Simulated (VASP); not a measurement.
# Pd (Fm-3m) in VASP: relaxation of cell and atoms with PBE

Aim: the relaxation of cell and atoms of Pd with PBE.

Program: VASP 6.6.1. These are calculated values, not measurements. Logs are shortened: lines on timing, memory, paths and dates and some standing lists are left out, and cuts for length are marked.

### Step 1. The cell of the first run

Symmetry: Fm-3m, No. 225, cubic system. Conventional cell: a = 3.958 Å, b = 3.958 Å, c = 3.958 Å, α = 90.00°, β = 90.00°, γ = 90.00°. Within 3.7 Å of Pd (site symmetry m-3m) lie 12 Pd at 2.80 Å.

### Step 2. Relaxation of cell and atoms, PBE

The input, INCAR:

```
  ALGO = Normal
  EDIFF = 1E-7
  EDIFFG = -0.003
  ENCUT = 500
  GGA = PE
  GGA_COMPAT = False
  IBRION = 2
  ISIF = 3
  ISMEAR = 0
  LASPH = True
  LCHARG = False
  LREAL = False
  LWAVE = False
  NELM = 120
  NELMIN = 4
  NSW = 50
  PREC = Accurate
  SIGMA = 0.1
```

The input, KPOINTS:

```
k-points
0
Gamma
  18 18 18
```

The input, POSCAR:

```
Pd
1.0
    0.0000000000      1.9789557959      1.9789557959
    1.9789557959      0.0000000000      1.9789557959
    1.9789557959      1.9789557959      0.0000000000
Pd
1
Direct
    0.0000000000      0.0000000000      0.0000000000
```

Potentials or basis: VASP PAW PBE potentials, release 64 (Pd).

Started as:

```sh
cat potpaw_PBE.64/Pd/POTCAR > POTCAR
mpirun -np 1 vasp_std > vasp.out
```

OUTCAR:

```text
EDIFF = 1E-7
   EDIFFG = -0.003
   ENCUT = 500
   GGA = PE
   IBRION = 2
   ISIF = 3
   ISMEAR = 0
   LASPH = True
   LREAL = False
   NELM = 120
   NELMIN = 4
   NSW = 50
   PREC = Accurate

 ion  position               nearest neighbor table
   1  0.000  0.000  0.000-

  LATTYP: Found a face centered cubic cell.
 ALAT       =     3.9579115918

  Lattice vectors:

 A1 = (   0.0000000000,   1.9789557959,   1.9789557959)
 A2 = (   1.9789557959,   0.0000000000,   1.9789557959)
 A3 = (   1.9789557959,   1.9789557959,   0.0000000000)

Analysis of symmetry for initial positions (statically):
=====================================================================
 Subroutine PRICEL returns:
 Original cell was already a primitive cell.

 Routine SETGRP: Setting up the symmetry group for a
 face centered cubic supercell.

 Subroutine GETGRP returns: Found 48 space group operations
 (whereof 48 operations were pure point group operations)
 out of a pool of 48 trial point group operations.

The static configuration has the point symmetry O_h .

Analysis of symmetry for dynamics (positions and initial velocities):
=====================================================================
 Subroutine PRICEL returns:
 Original cell was already a primitive cell.

 Routine SETGRP: Setting up the symmetry group for a
 face centered cubic supercell.

 Subroutine GETGRP returns: Found 48 space group operations
 (whereof 48 operations were pure point group operations)
 out of a pool of 48 trial point group operations.

The dynamic configuration has the point symmetry O_h .

 Subroutine INISYM returns: Found 48 space group operations
 (whereof 48 operations are pure point group operations),
 and found     1 'primitive' translations

----------------------------------------------------------------------------------------

                                     Primitive cell

  volume of cell :      15.5002

  direct lattice vectors                    reciprocal lattice vectors
     0.000000000  1.978955796  1.978955796    -0.252658499  0.252658499  0.252658499
     1.978955796  0.000000000  1.978955796     0.252658499 -0.252658499  0.252658499
     1.978955796  1.978955796  0.000000000     0.252658499  0.252658499 -0.252658499

  length of vectors
     2.798666126  2.798666126  2.798666126     0.437617356  0.437617356  0.437617356

  position of ions in fractional coordinates (direct lattice)
     0.000000000  0.000000000  0.000000000

[... 92 lines left out ...]
   IALGO  =     38    algorithm
   IMIX   =      4    mixing-type and parameters
     AMIX     =   0.40;   BMIX     =  1.00
     AMIX_MAG =   1.60;   BMIX_MAG =  1.00
  volume/ion in A,a.u.               =      15.50       104.60
  Fermi-wavevector in a.u.,A,eV,Ry     =   1.414584  2.673176 27.225909  2.001048
  Thomas-Fermi vector in A             =   2.536111
   LORBIT       =      0    0 simple, 1 ext, 2 COOP (PROOUT), +10 PAW based schemes
   GGA     = PE    functional components
   LHFCALC =     F    Hartree Fock is set to
   AEXX    =    0.0000 exact exchange contribution
   IVDW    =     0    specifies the selected vdW correction
   LEPSILON=     F    determine dielectric tensor
   LRPA    =     F    only Hartree local field effects (RPA)
 conjugate gradient relaxation of ions
 non-spin polarized calculation
 Gauss-broadening in eV      SIGMA  =   0.10
  energy-cutoff  :      500.00
  volume of cell :       15.50
 maximum number of plane-waves:       411
   NGX = 11   NGY = 11   NGZ = 11

--------------------------------------- Ionic step        1  -------------------------------------------

 number of electron      10.0000000 magnetization

 number of electron       9.9999996 magnetization

 Free energy of the ion-electron system (eV)
  ---------------------------------------------------
  ext. energy  EPLUGINS =         0.00000000
  ---------------------------------------------------
  free energy    TOTEN  =        -5.22455708 eV

  energy without entropy =       -5.21214294  energy(sigma->0) =       -5.21835001

------------------------ aborting loop because EDIFF is reached ----------------------------------------

  FORCE on cell =-STRESS in cart. coord.  units (eV):
  Direction    XX          YY          ZZ          XY          YZ          ZX
  --------------------------------------------------------------------------------------
  -------------------------------------------------------------------------------------
  Total       -0.2104003     -0.2104003     -0.2104003      0.0000000      0.0000000      0.0000000
  in kB      -21.7479713    -21.7479713    -21.7479713      0.0000000      0.0000000      0.0000000
  external PRESSURE =     -21.7479713 kB  Pullay stress =       0.0000000 kB
[... 57 lines left out ...]
--------------------------------------- Ionic step        3  -------------------------------------------

 number of electron       9.9999995 magnetization

 Free energy of the ion-electron system (eV)
  ---------------------------------------------------
  ext. energy  EPLUGINS =         0.00000000
  ---------------------------------------------------
  free energy    TOTEN  =        -5.22599716 eV

  energy without entropy =       -5.21379081  energy(sigma->0) =       -5.21989398

 E-fermi :   9.1796     XC(G=0): -12.9608

 val. band max:        9.1783236793   @ k =  -0.4444   0.3889   0.1111
 cond. band min:       9.1857222529   @ k =  -0.3889   0.3889   0.0556
 fundamental gap:      0.0073985736
 Fermi energy:         9.1796468051

 k-point     1 :       0.0000    0.0000    0.0000
  band No.  band energies     occupation
      1       2.3219      2.00000
      2       6.5052      2.00000
      3       6.5052      2.00000
      4       6.5052      2.00000
      5       8.0232      2.00000
      6       8.0232      2.00000
      7      26.3541      0.00000
      8      30.9265      0.00000
      9      30.9265      0.00000
[... 265 lines left out ...]
 k-point    24 :      -0.2222    0.0556    0.0000
  band No.  band energies     occupation
      1       3.9950      2.00000
      2       6.2996      2.00000
      3       6.8142      2.00000
      4       6.8455      2.00000
      5       7.9147      2.00000
      6       8.4097      2.00000
      7      23.8135      0.00000
      8      27.2960      0.00000
      9      30.9611      0.00000

 [... further k-points ...]

------------------------ aborting loop because EDIFF is reached ----------------------------------------

  FORCE on cell =-STRESS in cart. coord.  units (eV):
  Direction    XX          YY          ZZ          XY          YZ          ZX
  --------------------------------------------------------------------------------------
  -------------------------------------------------------------------------------------
  Total        0.0005267      0.0005267      0.0005267      0.0000000      0.0000000      0.0000000
  in kB        0.0551849      0.0551849      0.0551849      0.0000000      0.0000000      0.0000000
  external PRESSURE =       0.0551849 kB  Pullay stress =       0.0000000 kB
[... 16 lines left out ...]
  FREE ENERGIE OF THE ION-ELECTRON SYSTEM (eV)
  ---------------------------------------------------
  free  energy   TOTEN  =        -5.2259971572 eV

  energy  without entropy=       -5.2137908052  energy(sigma->0) =       -5.21989398

 reached required accuracy - stopping structural energy minimisation
```

It took 22 s on 1 thread of Intel Xeon 8481C, shared host; peak memory 0.15 GiB.

What came out:

```yaml
Free_energy: -5.2260 eV
Relaxed_volume: 15.29 Å³/atom
Relaxed_cell: a = 2.786 Å, b = 2.786 Å, c = 2.786 Å, α = 60.00°, β = 60.00°, γ = 60.00°
Space_group_after_relaxing_to_0.1_Å: Fm-3m (No. 225)
Energy_gained_by_relaxing: 1.4 meV/atom
Ionic_steps: 3
Pressure_after_relaxing: 0.0 GPa
Band_gap_on_the_k_mesh: zero (bands 5 and 6 overlap by 1.49 eV)
```

The path:
```tsv
step	energy change (eV)	largest force (eV/Å)	pressure (GPa)	volume (Å³)
1	0.0000	0.0000	-2.17	15.50
2	0.0009	0.0000	3.02	15.03
3	-0.0014	0.0000	0.01	15.29
```

Final structure:
```xyz
1
Lattice="0.0000 1.9701 1.9701 1.9701 0.0000 1.9701 1.9701 1.9701 0.0000" Properties=species:S:1:pos:R:3 pbc="T T T"
Pd    0.0000    0.0000    0.0000
```

Levels at points of the mesh, in eV from the Fermi level:
| k point | band 3 | band 4 | band 5 | band 6 | band 7 | band 8 |
| --- | --- | --- | --- | --- | --- | --- |
| (0.00, 0.00, 0.00) | -2.67 | -2.67 | -1.16 | -1.16 | 17.17 | 21.75 |
| (0.50, 0.00, 0.00) | -2.72 | -0.02 | -0.02 | 1.10 | 7.04 | 16.52 |
| (0.50, 0.50, 0.00) | -0.05 | 0.27 | 0.27 | 3.36 | 10.41 | 13.02 |
